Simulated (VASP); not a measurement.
# Bi (P6/mmm) in VASP: a series of runs, part 2 of 2

VASP 6.6.1.

## 3. Single point, PBEsol

File INCAR:

```
SYSTEM = Bi
PREC     = Accurate       ! precision mode
ENCUT    = 500            ! plane-wave cutoff, eV
EDIFF    = 1E-6           ! SCF threshold, eV
ISMEAR   = -1             ! smearing method
SIGMA    = 0.08           ! smearing width, eV
LREAL    = .False.        ! projectors in reciprocal space
LASPH    = .True.         ! aspherical terms in the spheres
NELM     = 120            ! most SCF steps
ALGO     = Normal         ! electronic algorithm
ISIF     = 2              ! what is computed and relaxed
LWAVE    = .False.        ! write WAVECAR
LCHARG   = .False.        ! write CHGCAR
GGA      = PS             ! functional
NBANDS   = 14             ! bands
GGA_COMPAT= .False.
```

File KPOINTS:

```
regular mesh
0
Gamma
  13 13 12
  0 0 0
```

File POSCAR:

```
Bi
1.0
    3.2425058621      0.0000000000      0.0000000000
   -1.6212529311      2.8080924485      0.0000000000
    0.0000000000      0.0000000000      3.0986759170
Bi
1
Direct
    0.0000000000      0.0000000000      0.0000000000
```

Potentials or basis: VASP PAW PBE potentials, release 64 (Bi_d).

Run with:

```sh
$ cat potpaw_PBE.64/Bi_d/POTCAR > POTCAR
$ mpirun -np 1 vasp_std > vasp.out
```

OUTCAR:

```text
SYSTEM = Bi
   PREC = Accurate
   ENCUT = 500
   EDIFF = 1E-6
   ISMEAR = -1
   LREAL = .False.
   LASPH = .True.
   NELM = 120
   ISIF = 2
   GGA = PS

 ion  position               nearest neighbor table
   1  0.000  0.000  0.000-

  LATTYP: Found a hexagonal cell.
 ALAT       =     3.2425058621
 C/A-ratio  =     0.9556423485

  Lattice vectors:

 A1 = (   3.2425058621,   0.0000000000,   0.0000000000)
 A2 = (  -1.6212529311,   2.8080924485,   0.0000000000)
 A3 = (   0.0000000000,   0.0000000000,   3.0986759170)

Analysis of symmetry for initial positions (statically):
=====================================================================
 Subroutine PRICEL returns:
 Original cell was already a primitive cell.

 Routine SETGRP: Setting up the symmetry group for a
 hexagonal supercell.

 Subroutine GETGRP returns: Found 24 space group operations
 (whereof 24 operations were pure point group operations)
 out of a pool of 24 trial point group operations.

The static configuration has the point symmetry D_6h.

Analysis of symmetry for dynamics (positions and initial velocities):
=====================================================================
 Subroutine PRICEL returns:
 Original cell was already a primitive cell.

 Routine SETGRP: Setting up the symmetry group for a
 hexagonal supercell.

 Subroutine GETGRP returns: Found 24 space group operations
 (whereof 24 operations were pure point group operations)
 out of a pool of 24 trial point group operations.

The dynamic configuration has the point symmetry D_6h.

 Subroutine INISYM returns: Found 24 space group operations
 (whereof 24 operations are pure point group operations),
 and found     1 'primitive' translations

----------------------------------------------------------------------------------------

                                     Primitive cell

  volume of cell :      28.2142

  direct lattice vectors                    reciprocal lattice vectors
     3.242505862  0.000000000  0.000000000     0.308403452  0.178056816  0.000000000
    -1.621252931  2.808092449  0.000000000     0.000000000  0.356113632  0.000000000
     0.000000000  0.000000000  3.098675917     0.000000000  0.000000000  0.322718486

  length of vectors
     3.242505862  3.242505862  3.098675917     0.356113632  0.356113632  0.322718486

  position of ions in fractional coordinates (direct lattice)
     0.000000000  0.000000000  0.000000000

  ion indices of the primitive-cell ions
   primitive index   ion index
                 1           1

----------------------------------------------------------------------------------------

 KPOINTS: regular mesh

Automatic generation of k-mesh.
 Grid dimensions read from file:
 generate k-points for:   13   13   12

 Generating k-lattice:

  Cartesian coordinates                     Fractional coordinates (reciprocal lattice)
     0.023723342  0.013696678  0.000000000     0.076923077  0.000000000  0.000000000
     0.000000000  0.027393356  0.000000000     0.000000000  0.076923077  0.000000000
     0.000000000  0.000000000  0.026893207     0.000000000  0.000000000  0.083333333

  Length of vectors
     0.027393356  0.027393356  0.026893207

  Shift w.r.t. Gamma in fractional coordinates (k-lattice)
     0.000000000  0.000000000  0.000000000

 Subroutine IBZKPT returns following result:
 ===========================================

 Found    147 irreducible k-points:

 Following reciprocal coordinates:
            Coordinates               Weight
  0.000000  0.000000  0.000000      1.000000
  0.076923  0.000000  0.000000      6.000000
  0.153846  0.000000  0.000000      6.000000
  0.230769  0.000000  0.000000      6.000000
  0.307692  0.000000  0.000000      6.000000
  0.384615  0.000000  0.000000      6.000000
[... 16 lines left out ...]
  0.076923  0.000000  0.083333     12.000000
  0.153846  0.000000  0.083333     12.000000
 [... further k-points ...]
   k-points           NKPTS =    147   k-points in BZ     NKDIM =    147   number of bands    NBANDS=     14
   number of dos      NEDOS =    301   number of ions     NIONS =      1
   total plane-waves  NPLWV =  13824
   dimension x,y,z NGX =    24 NGY =   24 NGZ =   24
   dimension x,y,z NGXF=    48 NGYF=   48 NGZF=   48
   ions per type =               1
   NGX,Y,Z   is equivalent  to a cutoff of  12.30, 12.30, 12.88 a.u.
   NGXF,Y,Z  is equivalent  to a cutoff of  24.61, 24.61, 25.75 a.u.
 SYSTEM =  Bi
   PREC   = accura    normal or accurate (medium, high low for compatibility)
   ISTART =      0    job   : 0-new  1-cont  2-samecut
   ICHARG =      2    charge: 1-file 2-atom 10-const
   ISPIN  =      1    spin polarized calculation?
   LNONCOLLINEAR =      F non collinear calculations
   LSORBIT =      F    spin-orbit coupling
   LASPH  =      T    aspherical Exc in radial PAW
   ENCUT  =  500.0 eV  36.75 Ry    6.06 a.u.   5.91  5.91  5.65*2*pi/ulx,y,z
   NELM   =    120;   NELMIN=  2; NELMDL= -5     # of ELM steps
   EDIFF  = 0.1E-05   stopping-criterion for ELM
   LREAL  =      F    real-space projection
   EDIFFG = 0.1E-04   stopping-criterion for IOM
   NSW    =      0    number of steps for IOM
   IBRION =     -1    ionic relax: 0-MD 1-quasi-New 2-CG
   NFREE  =      0    steps in history (QN), initial steepest desc. (CG)
   ISIF   =      2    stress and relaxation
   ISYM   =      2    0-nonsym 1-usesym 2-fastsym
   POTIM  = 0.5000    time-step for ionic-motion
   TEBEG  =    0.0;   TEEND  =   0.0 temperature during run
   PSTRESS=    0.0 pullay stress
   NELECT =      15.0000    total number of electrons
   NUPDOWN=      -1.0000    fix difference up-down
   EMIN   =  10.00;   EMAX   =-10.00  energy-range for DOS
   EFERMI =   0.00;   METHOD = LEGACY
   ISMEAR =    -1;   SIGMA  =   0.08  broadening in eV -4-tet -1-fermi 0-gaus
   EFERMI_NEDOS =   21; number of points for ismear=-14 and -15
   IALGO  =     38    algorithm
   IMIX   =      4    mixing-type and parameters
     AMIX     =   0.40;   BMIX     =  1.00
     AMIX_MAG =   1.60;   BMIX_MAG =  1.00
  volume/ion in A,a.u.               =      28.21       190.40
  Fermi-wavevector in a.u.,A,eV,Ry     =   1.326221  2.506194 23.930762  1.758861
  Thomas-Fermi vector in A             =   2.455624
   LORBIT       =      0    0 simple, 1 ext, 2 COOP (PROOUT), +10 PAW based schemes
   GGA     = PS    functional components
   LHFCALC =     F    Hartree Fock is set to
   AEXX    =    0.0000 exact exchange contribution
   IVDW    =     0    specifies the selected vdW correction
   LEPSILON=     F    determine dielectric tensor
   LRPA    =     F    only Hartree local field effects (RPA)
 non-spin polarized calculation
  energy-cutoff  :      500.00
  volume of cell :       28.21
 maximum number of plane-waves:       732
 NGX is ok and might be reduce to    24

 number of electron      14.9999996 magnetization

 Free energy of the ion-electron system (eV)
  ---------------------------------------------------
  ext. energy  EPLUGINS =         0.00000000
  ---------------------------------------------------
  free energy    TOTEN  =        -4.17290827 eV

  energy without entropy =       -4.16460808  energy(sigma->0) =       -4.16875817

 E-fermi :   9.0685     XC(G=0): -10.8459

 val. band max:        9.0513765354   @ k =   0.0769   0.0769   0.1667
 cond. band min:       9.0789288964   @ k =   0.3846   0.1538   0.2500
 fundamental gap:      0.0275523610
 Fermi energy:         9.0685408060

 k-point     1 :       0.0000    0.0000    0.0000
  band No.  band energies     occupation
      1     -14.2568      2.00000
      2     -14.0178      2.00000
      3     -14.0178      2.00000
      4     -13.7517      2.00000
      5     -13.7517      2.00000
      6      -5.4802      2.00000
      7      12.1687      0.00000
      8      14.2447      0.00000
      9      14.2447      0.00000
     10      16.4206      0.00000
     11      18.3645      0.00000
     12      18.7852      0.00000
     13      20.5779      0.00000
     14      20.5779      0.00000
[... 375 lines left out ...]
 k-point    24 :       0.1538    0.0000    0.0833
  band No.  band energies     occupation
      1     -14.1992      2.00000
      2     -14.0236      2.00000
      3     -13.9541      2.00000
      4     -13.7881      2.00000
      5     -13.7673      2.00000
      6      -4.9238      2.00000
      7      10.7964      0.00000
      8      11.3775      0.00000
      9      13.2659      0.00000
     10      16.9112      0.00000
     11      18.2631      0.00000
     12      21.3905      0.00000
     13      22.3010      0.00000
     14      24.3804      0.00000

 [... further k-points ...]

------------------------ aborting loop because EDIFF is reached ----------------------------------------

  FORCE on cell =-STRESS in cart. coord.  units (eV):
  Direction    XX          YY          ZZ          XY          YZ          ZX
  --------------------------------------------------------------------------------------
  -------------------------------------------------------------------------------------
  Total        1.6653834      1.6653834      1.6647347     -0.0000000      0.0000000      0.0000000
  in kB       94.5706729     94.5706729     94.5338397     -0.0000000      0.0000000      0.0000000
  external PRESSURE =      94.5583952 kB  Pullay stress =       0.0000000 kB

 VOLUME and BASIS-vectors are now :
 -----------------------------------------------------------------------------
  energy-cutoff  :      500.00
  volume of cell :       28.21
      direct lattice vectors                 reciprocal lattice vectors
     3.242505862  0.000000000  0.000000000     0.308403452  0.178056816  0.000000000
    -1.621252931  2.808092449  0.000000000     0.000000000  0.356113632  0.000000000
     0.000000000  0.000000000  3.098675917     0.000000000  0.000000000  0.322718486

 POSITION                                       TOTAL-FORCE (eV/Angst)
 -----------------------------------------------------------------------------------
      0.00000      0.00000      0.00000         0.000000      0.000000      0.000000
 -----------------------------------------------------------------------------------
    total drift:                                0.000000     -0.000000      0.000000

  FREE ENERGIE OF THE ION-ELECTRON SYSTEM (eV)
  ---------------------------------------------------
  free  energy   TOTEN  =        -4.1729082653 eV

  energy  without entropy=       -4.1646080842  energy(sigma->0) =       -4.16875817
```

Wall time 19 s (1 thread of Intel Xeon 8481C, shared host); peak memory 0.17 GiB.

What came out:

```yaml
Free_energy: -4.1729 eV
Pressure: 9.5 GPa
Band_gap_on_the_k_mesh: zero (an odd number of electrons rules out a gap without spin polarisation)
```

Levels at points of the mesh, in eV from the Fermi level:
```tsv
k point	band 5	band 6	band 7	band 8	band 9	band 10
(0.00, 0.00, 0.00)	-22.82	-14.55	3.10	5.18	5.18	7.35
(0.00, 0.00, 0.50)	-22.92	-12.12	-6.29	7.72	7.72	10.82
```

Caveat: the cell stands under pressure; the PAW data sets were made with another functional, which shifts forces and pressure a little; spin-orbit coupling is left out, which moves the levels of the heavy elements.

The gap in the log of VASP goes by the Fermi energy; the results here count the filled bands.